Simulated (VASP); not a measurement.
# Hf6SiO16 (a cell with a defect) in VASP: further runs, part 2 of 3

VASP 6.6.1. The steps go on from the part before.

### 3 Single point, PBE

File INCAR:

```
  PREC = Accurate
  ENCUT = 520
  EDIFF = 1E-6
  ISMEAR = -1
  SIGMA = 0.01
  LREAL = F
  LASPH = T
  NELM = 120
  ALGO = Normal
  ISIF = 2
  LWAVE = F
  LCHARG = F
  GGA = PE
  NBANDS = 97
  NELECT = 164.0
  GGA_COMPAT = F
```

File KPOINTS:

```
regular mesh
0
Gamma
  1 1 1
```

File POSCAR:

```
Hf6SiO16
1.0
    0.0000000000      5.0697034800      5.1017273300
    5.2943205200      0.0000000000      5.1017273300
    5.2943205200      5.0697034800      0.0000000000
Hf Si O
6 1 16
Direct
    0.2597318571      0.0039108589      0.0380958155
    0.7706297909      0.9732054650      0.4988087889
    0.2421656516      0.0227067153      0.5060958869
    0.7198245847      0.5176211840      0.0294579905
    0.2251383235      0.4919828026      0.4766587370
    0.7601806084      1.0266460513      0.9551186490
    0.6388856192      0.4960851020      0.5612543935
    0.0049099733      0.2842195625      0.0685848282
    0.5559047097      0.7792750774      0.5555234075
    0.3873864598      0.4828830366      0.6450338428
    0.9008742657      0.9328050840      0.1835096835
    0.1186651381      0.3556698387      0.3858474775
    0.6238919795      0.8810440124      0.8620785991
    0.3585462035      0.6619230507      0.1423393179
    0.7833286571      0.1992916704      0.5886938379
    0.1144541730      0.8895460855      0.4043404286
    0.6779218250      0.3720434381      0.8382546964
    0.4287732186      0.0505698982      0.1622466328
    0.9178528118      0.6064874239      0.6800092395
    0.2644754294      0.1352944170      0.7145332976
    0.7128134491      0.5961924823      0.2718221089
    0.0595620697      0.8545909577      0.8057571739
    0.5715695403      0.2600758539      0.3227262050
```

Potentials or basis: VASP PAW PBE potentials, release 64 (Hf_pv, Si, O).

Command:

```bash
cat potpaw_PBE.64/Hf_pv/POTCAR potpaw_PBE.64/Si/POTCAR potpaw_PBE.64/O/POTCAR > POTCAR
mpirun -np 1 vasp_gam > vasp.out
```

OUTCAR:

```text
PREC = Accurate
   ENCUT = 520
   EDIFF = 1E-6
   ISMEAR = -1
   LREAL = F
   LASPH = T
   NELM = 120
   ISIF = 2
   GGA = PE
   NELECT = 164.0

 ion  position               nearest neighbor table
   1  0.260  0.004  0.038-   8 2.00  20 2.03  14 2.05  18 2.06  16 2.19  13 2.22  11 2.48   6 3.42
                             3 3.44   5 3.48   4 3.48   2 3.50   5 3.83   6 3.84   4 3.86
   2  0.771  0.973  0.499-  23 2.04  16 2.06  15 2.13  11 2.15  13 2.18  19 2.23   9 2.35   5 3.45
                             1 3.50   6 3.53   4 3.57   3 3.61   3 3.61   4 3.67   6 3.83
   3  0.242  0.023  0.506-  12 1.98  22 2.01   9 2.14  18 2.15  16 2.16  20 2.18  15 2.76   5 3.29
                             6 3.42   1 3.44   7 3.45   2 3.61   2 3.61
   4  0.720  0.518  0.029-   8 1.96  21 2.11  19 2.15  14 2.16  13 2.17  23 2.21  17 2.34   5 3.48
                             1 3.48   2 3.57   6 3.63   2 3.67   6 3.78   1 3.86
   5  0.225  0.492  0.477-  12 2.00  19 2.02  10 2.03  14 2.05  20 2.23  23 2.34  16 2.44   3 3.29
                             7 3.34   2 3.45   4 3.48   1 3.48   1 3.83
   6  0.760  0.027  0.955-  22 1.97  11 2.02  17 2.07  18 2.09  13 2.24  15 2.25  21 2.86   7 3.18
                             1 3.42   3 3.42   2 3.53   4 3.63   4 3.78   2 3.83   1 3.84
   7  0.639  0.496  0.561-  10 1.64  21 1.73  15 1.84   9 1.84  17 1.85   6 3.18   5 3.34   3 3.45

   8  0.005  0.284  0.069-   4 1.96   1 2.00
   9  0.556  0.779  0.556-   7 1.84   3 2.14   2 2.35
  10  0.387  0.483  0.645-   7 1.64   5 2.03
  11  0.901  0.933  0.184-   6 2.02   2 2.15   1 2.48
  12  0.119  0.356  0.386-   3 1.98   5 2.00
  13  0.624  0.881  0.862-   4 2.17   2 2.18   1 2.22   6 2.24
  14  0.359  0.662  0.142-   1 2.05   5 2.05   4 2.16
  15  0.783  0.199  0.589-   7 1.84   2 2.13   6 2.25   3 2.76
  16  0.114  0.890  0.404-   2 2.06   3 2.16   1 2.19   5 2.44
  17  0.678  0.372  0.838-   7 1.85   6 2.07   4 2.34
  18  0.429  0.051  0.162-   1 2.06   6 2.09   3 2.15
  19  0.918  0.606  0.680-   5 2.02   4 2.15   2 2.23
  20  0.264  0.135  0.715-   1 2.03   3 2.18   5 2.23
  21  0.713  0.596  0.272-   7 1.73   4 2.11   6 2.86
  22  0.060  0.855  0.806-   6 1.97   3 2.01
  23  0.572  0.260  0.323-   2 2.04   4 2.21   5 2.34

  LATTYP: Found a face centered orthorhombic cell.
 ALAT       =    10.1394069600
 B/A-ratio  =     1.0063167107
 C/A-ratio  =     1.0443057549

  Lattice vectors:

 A1 = (  -5.2943205200,   0.0000000000,  -5.1017273300)
 A2 = (  -5.2943205200,   5.0697034800,   0.0000000000)
 A3 = (   0.0000000000,   5.0697034800,  -5.1017273300)

Analysis of symmetry for initial positions (statically):
=====================================================================
 Subroutine PRICEL returns:
 Original cell was already a primitive cell.

 Routine SETGRP: Setting up the symmetry group for a
 face centered orthorhombic supercell.

 Subroutine GETGRP returns: Found  1 space group operations
 (whereof  1 operations were pure point group operations)
 out of a pool of  8 trial point group operations.

The static configuration has the point symmetry C_1 .

Analysis of symmetry for dynamics (positions and initial velocities):
=====================================================================
 Subroutine PRICEL returns:
 Original cell was already a primitive cell.

 Routine SETGRP: Setting up the symmetry group for a
 face centered orthorhombic supercell.

 Subroutine GETGRP returns: Found  1 space group operations
 (whereof  1 operations were pure point group operations)
 out of a pool of  8 trial point group operations.

The dynamic configuration has the point symmetry C_1 .

 Subroutine INISYM returns: Found  1 space group operations
[... 99 lines left out ...]
   total plane-waves  NPLWV = 169344
   dimension x,y,z NGX =    54 NGY =   56 NGZ =   56
   dimension x,y,z NGXF=   108 NGYF=  112 NGZF=  112
   ions per type =               6   1  16
   NGX,Y,Z   is equivalent  to a cutoff of  12.48, 12.66, 12.70 a.u.
   NGXF,Y,Z  is equivalent  to a cutoff of  24.96, 25.32, 25.40 a.u.
 SYSTEM =  unknown system
   PREC   = accura    normal or accurate (medium, high low for compatibility)
   ISTART =      0    job   : 0-new  1-cont  2-samecut
   ICHARG =      2    charge: 1-file 2-atom 10-const
   ISPIN  =      1    spin polarized calculation?
   LNONCOLLINEAR =      F non collinear calculations
   LSORBIT =      F    spin-orbit coupling
   LASPH  =      T    aspherical Exc in radial PAW
   ENCUT  =  520.0 eV  38.22 Ry    6.18 a.u.  13.37 13.67 13.63*2*pi/ulx,y,z
   NELM   =    120;   NELMIN=  2; NELMDL= -5     # of ELM steps
   EDIFF  = 0.1E-05   stopping-criterion for ELM
   LREAL  =      F    real-space projection
   EDIFFG = 0.1E-04   stopping-criterion for IOM
   NSW    =      0    number of steps for IOM
   IBRION =     -1    ionic relax: 0-MD 1-quasi-New 2-CG
   NFREE  =      0    steps in history (QN), initial steepest desc. (CG)
   ISIF   =      2    stress and relaxation
   ISYM   =      2    0-nonsym 1-usesym 2-fastsym
   POTIM  = 0.5000    time-step for ionic-motion
   TEBEG  =    0.0;   TEEND  =   0.0 temperature during run
   PSTRESS=    0.0 pullay stress
   NELECT =     164.0000    total number of electrons
   NUPDOWN=      -1.0000    fix difference up-down
   EMIN   =  10.00;   EMAX   =-10.00  energy-range for DOS
   EFERMI =   0.00;   METHOD = LEGACY
   ISMEAR =    -1;   SIGMA  =   0.01  broadening in eV -4-tet -1-fermi 0-gaus
   EFERMI_NEDOS =   21; number of points for ismear=-14 and -15
   IALGO  =     38    algorithm
   IMIX   =      4    mixing-type and parameters
     AMIX     =   0.40;   BMIX     =  1.00
     AMIX_MAG =   1.60;   BMIX_MAG =  1.00
  volume/ion in A,a.u.               =      11.91        80.35
  Fermi-wavevector in a.u.,A,eV,Ry     =   1.379885  2.607604 25.906602  1.904082
  Thomas-Fermi vector in A             =   2.504813
   LORBIT       =      0    0 simple, 1 ext, 2 COOP (PROOUT), +10 PAW based schemes
   GGA     = PE    functional components
   LHFCALC =     F    Hartree Fock is set to
   AEXX    =    0.0000 exact exchange contribution
   IVDW    =     0    specifies the selected vdW correction
   LEPSILON=     F    determine dielectric tensor
   LRPA    =     F    only Hartree local field effects (RPA)
 non-spin polarized calculation
  energy-cutoff  :      520.00
  volume of cell :      273.87
 maximum number of plane-waves:      3694
 NGX is ok and might be reduce to    54
   NGX = 27   NGY = 27   NGZ = 27

 number of electron     164.0000000 magnetization

 Free energy of the ion-electron system (eV)
  ---------------------------------------------------
  ext. energy  EPLUGINS =         0.00000000
  ---------------------------------------------------
  free energy    TOTEN  =      -198.43395617 eV

  energy without entropy =     -198.43395617  energy(sigma->0) =     -198.43395617

 E-fermi :   3.0570     XC(G=0): -11.0661

 val. band max:        2.7225326240   @ k =   0.0000   0.0000   0.0000
 cond. band min:       6.9646223863   @ k =   0.0000   0.0000   0.0000
 fundamental gap:      4.2420897623
 Fermi energy:         3.0569766656

 k-point     1 :       0.0000    0.0000    0.0000
  band No.  band energies     occupation
      1     -27.3793      2.00000
      2     -27.3141      2.00000
      3     -27.2262      2.00000
      4     -27.2104      2.00000
      5     -27.1824      2.00000
      6     -27.0928      2.00000
[... 86 lines left out ...]
     93       8.3535      0.00000
     94       8.5526      0.00000
 [bands above 94 left out]

------------------------ aborting loop because EDIFF is reached ----------------------------------------

  FORCE on cell =-STRESS in cart. coord.  units (eV):
  Direction    XX          YY          ZZ          XY          YZ          ZX
  --------------------------------------------------------------------------------------
  -------------------------------------------------------------------------------------
  Total       26.5990265     28.2110361     36.3556796     -2.7480312      6.6451126     -1.5848163
  in kB      155.6095677    165.0401429    212.6879191    -16.0765263     38.8752237     -9.2714887
  external PRESSURE =     177.7792099 kB  Pullay stress =       0.0000000 kB

 VOLUME and BASIS-vectors are now :
 -----------------------------------------------------------------------------
  energy-cutoff  :      520.00
  volume of cell :      273.87
      direct lattice vectors                 reciprocal lattice vectors
     0.000000000  5.069703480  5.101727330    -0.094440825  0.098625097  0.098006022
     5.294320520  0.000000000  5.101727330     0.094440825 -0.098625097  0.098006022
     5.294320520  5.069703480  0.000000000     0.094440825  0.098625097 -0.098006022

 POSITION                                       TOTAL-FORCE (eV/Angst)
 -----------------------------------------------------------------------------------
      0.22240      1.50990      1.34503         0.026624      0.041808     -0.015072
      7.79332      6.43568      8.89657        -0.003380      0.042152      0.038101
      2.79965      3.79346      1.35131         0.017467     -0.001043     -0.014055
      2.89641      3.79864      6.31311         0.038180      0.024457      0.010785
      5.12830      3.55790      3.65856        -0.010585      0.027835     -0.020438
      5.19778      8.69606      4.01418        -0.047066     -0.026308      0.003360
[... 15 lines left out ...]
      8.79042      4.38691      4.66376         0.069979     -0.100358      0.080015
      3.08554      4.53381      4.24283         0.020353      0.064986      0.037269
 -----------------------------------------------------------------------------------
    total drift:                               -0.000272     -0.000643     -0.000692

  FREE ENERGIE OF THE ION-ELECTRON SYSTEM (eV)
  ---------------------------------------------------
  free  energy   TOTEN  =      -198.4339561700 eV

  energy  without entropy=     -198.4339561700  energy(sigma->0) =     -198.43395617
```

It took 94 s on 1 thread of Intel Xeon 8481C, shared host; peak memory 0.4 GiB.

Results:

```yaml
Free_energy: -198.4340 eV
Largest_force: 0.236 eV/Å
```

Forces on the atoms (eV/Å):
```
Hf   0.027  0.042 -0.015
Hf  -0.003  0.042  0.038
Hf   0.017 -0.001 -0.014
Hf   0.038  0.024  0.011
Hf  -0.011  0.028 -0.020
Hf  -0.047 -0.026  0.003
Si   0.018  0.059  0.060
O   -0.046 -0.058 -0.035
O    0.084 -0.089  0.036
O   -0.049 -0.189 -0.133
O    0.053 -0.047 -0.004
O    0.022  0.151  0.008
O   -0.008  0.012 -0.012
O    0.069  0.084  0.041
O   -0.069  0.063 -0.092
O    0.007 -0.047  0.025
O   -0.013  0.107 -0.041
O   -0.042 -0.009 -0.034
O   -0.007  0.002  0.047
O    0.006 -0.001 -0.005
O   -0.137 -0.112  0.019
O    0.070 -0.100  0.080
O    0.020  0.065  0.037
```

Caveat: the k points lie up to 1.06 Å⁻¹ apart, too coarse for converged energies, forces and pressures; the cell carries a net charge on a neutralising background, which shifts energy and pressure; the cell is charged against a uniform background, so pressure and absolute levels hang on convention; spin-orbit coupling is left out, which moves the levels of the heavy elements.

[end of part 2 of 3]
